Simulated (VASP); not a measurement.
Wanted: the native input for a VASP 6.6.1 run.

```yaml
Task: single point
Functional: PBE
Dispersion: D3(BJ)
Potentials_or_basis: VASP PAW PBE potentials, release 64 (W_sv, S)
Cutoff: 520 eV
k_mesh: 12 × 12 × 4
Occupations: gaussian, width 0.05 eV
Spin: no spin polarisation
Dipole_correction: no
Further_INCAR_settings: ALGO = Normal; EDIFF = 1e-06; NBANDS = 35
```

The structure of WS2 lies in POSCAR:

```
WS2
1.0
    3.1033231686      0.0000000000      0.0000000000
   -1.5516615843      2.6875567002      0.0000000000
    0.0000000000      0.0000000000     12.5412688469
W S
2 4
Direct
    0.3333333333      0.6666666667      0.2500000000
    0.6666666667      0.3333333333      0.7500000000
    0.3333333333      0.6666666667      0.6202873801
    0.6666666667      0.3333333333      0.1202873801
    0.3333333333      0.6666666667      0.8797126199
    0.6666666667      0.3333333333      0.3797126199
```

This cell differs from its parent crystal: ratio of the length along z to the lengths across it x 1.05, volume and fractional coordinates fixed.

These files were run (other wordings do the same):

INCAR

```
SYSTEM = WS2
PREC = Accurate
ENCUT = 520
EDIFF = 1E-6
ISMEAR = 0
SIGMA = 0.05
LREAL = .FALSE.
LASPH = .TRUE.
NELM = 60
ALGO = Normal
ISIF = 2
LWAVE = .FALSE.
LCHARG = .FALSE.
GGA = PE
IVDW = 12
NBANDS = 35
```

KPOINTS

```
Automatic mesh
0
G
  12 12 4
  0 0 0
```

Potentials or basis: VASP PAW PBE potentials, release 64 (W_sv, S).

Launch:

```sh
$ cat potpaw_PBE.64/W_sv/POTCAR potpaw_PBE.64/S/POTCAR > POTCAR
$ mpirun -np 1 vasp_std > vasp.out
```

Results of the run:

```json
{
  "Pressure": "-0.5 GPa",
  "Largest force": "0.595 eV/Å",
  "Band gap on the k mesh": "1.07 eV (least direct gap 2.17 eV)",
  "Dispersion energy per atom": "-0.435 eV"
}
```

Caveat: the stress differs along the axes, from -7 to 3 GPa; spin-orbit coupling is left out, which moves the levels of the heavy elements.

Wall time 2.8 min on 1 thread of Intel Xeon 8481C, on a shared host, peak memory 0.34 GiB.
